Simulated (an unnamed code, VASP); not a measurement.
# Cu: VASP beside the unnamed code

INCAR

```
SYSTEM = Cu
PREC = Accurate
ENCUT = 520
EDIFF = 1E-6
ISMEAR = 0
SIGMA = 0.15
LREAL = .FALSE.
LASPH = .TRUE.
NELM = 60
ALGO = Fast
ISIF = 2
LWAVE = .FALSE.
LCHARG = .FALSE.
GGA = PS
NBANDS = 12
```

File KPOINTS:

```
Automatic mesh
0
G
  22 22 22
  0 0 0
```

File POSCAR:

```
Cu
1.0
   -0.0416013458      1.7816422171      1.7816422171
    1.7816422171     -0.0416013458      1.7816422171
    1.7400408713      1.7400408713      0.0000000000
Cu
1
Direct
    0.0000000000      0.0000000000      0.0000000000
```

Input for the unnamed code:

```yaml
crystal:
  lattice:
    - [-0.0416013458, 1.7816422171, 1.7816422171]
    - [1.7816422171, -0.0416013458, 1.7816422171]
    - [1.7400408713, 1.7400408713, 0.0]
  atoms:
    - { symbol: Cu, position: [0.0, 0.0, 0.0] }
basis:
  ecutwfc: 520.0
kpoints:
  mp_grid: { grid: [22, 22, 22] }
hamiltonian:
  xc: pbesol
  pseudopotentials: { kind: paw, paw: { folder: soft_1 } }
scf:
  occupations: { method: gaussian, width: 0.15 }
output:
  forces: true
  stress: true
  eigenvalues: true
```

Change from the starting cell: engineering shear strain xy -0.0467, strain +e along x and -e along y +0.0000.

Alike in both runs: task single point; functional PBEsol; k mesh 22 × 22 × 22; occupations gaussian, width 0.15 eV; no spin polarisation.

|  | VASP | unnamed code |
| --- | --- | --- |
| version | VASP 6.6.1 | unnamed code |
| potentials or method | VASP PAW PBE potentials, release 64 (Cu) | scalar-relativistic, plane waves, PAW |
| plane-wave cutoff (eV) | 520 | 520 |
| valence electrons in the cell | 11 | 19 |

The unnamed code gave:

* gap on the k mesh at the Fermi level (eV): none
* pressure (GPa): 0.4
* traceless stress, the component that is largest in VASP (GPa): 4.62

What did VASP give for the same quantities?

gap on the k mesh at the Fermi level (eV): none; pressure (GPa): 1.3; traceless stress, the component that is largest in VASP (GPa): 4.65.

VASP's potentials were made for PBE, not for PBEsol, and the unnamed code warns of the same on its side. A gap of «none» marks a metal or a gap that the smearing closes. VASP's potentials hold 11 valence electrons a cell and the unnamed code's 19, so a difference there can come from the potentials and not from the codes.

Cost of the runs:

- unnamed code: 32 s of wall time on 1 thread of an Arm Neoverse N1, started by `dft run input.yaml --threads 1 --pin off --max-ram 2048MiB --backend cpu --events-out ev --progress --plain --runs-dir out`.

Each run was timed once on a host shared with other jobs, which can slow it. A run may also have computed things that aren't shown. The unnamed code was a development build.
